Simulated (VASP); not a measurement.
A run of VASP 6.6.1 is set up as follows.

The input INCAR:

```
SYSTEM = SiS2
PREC = Accurate
ENCUT = 520
EDIFF = 1E-8
ISMEAR = -1
SIGMA = 0.03
LREAL = .False.
LASPH = .True.
NELM = 100
ALGO = Normal
ISIF = 2
LWAVE = .False.
LCHARG = .False.
GGA = PE
LEFG = .True.
NBANDS = 25
ISYM = 0
```

KPOINTS

```
Automatic mesh
0
Gamma
  5 5 6
  0 0 0
```

Contents of POSCAR:

```
SiS2
1.0
   -2.7100000000      2.7100000000      4.3590000000
    2.7100000000     -2.7100000000      4.3590000000
    2.7100000000      2.7100000000     -4.3590000000
Si S
2 4
Direct
    0.0000000000      0.0000000000      0.0000000000
    0.7500000000      0.2500000000      0.5000000000
    0.3750000000      0.3522000000      0.4772000000
    0.6478000000      0.1250000000      0.0228000000
    0.8750000000      0.8978000000      0.5228000000
    0.1022000000      0.6250000000      0.9772000000
```

Potentials or basis: VASP PAW PBE potentials, release 64 (Si, S).

Command:

```bash
$ cat potpaw_PBE.64/Si/POTCAR potpaw_PBE.64/S/POTCAR > POTCAR
$ mpirun -np 1 vasp_std > vasp.out
```

**Question.** What does it give for the largest force?

**Answer.** 0.193 eV/Å.

**Question.** What does it give for the band gap on the k mesh?

**Answer.** 3.04 eV, indirect (least direct gap 3.11 eV).

**Question.** Predict the pressure.

**Answer.** 3.1 GPa.

Stress tensor (GPa, compression positive):
```
3.30 0.00 0.00
0.00 3.30 0.00
0.00 0.00 2.83
```

Caveat: without QUAD_EFG the Cq values of the log hold for a quadrupole moment of 1 mb, not for the nuclei. A k mesh can miss the band edges.

Timing: the VASP run behind this (6 atoms in its input) took 4.8 min on one MPI rank of AMD EPYC 9R45 (Zen 5). The host was shared, so the time is rough.
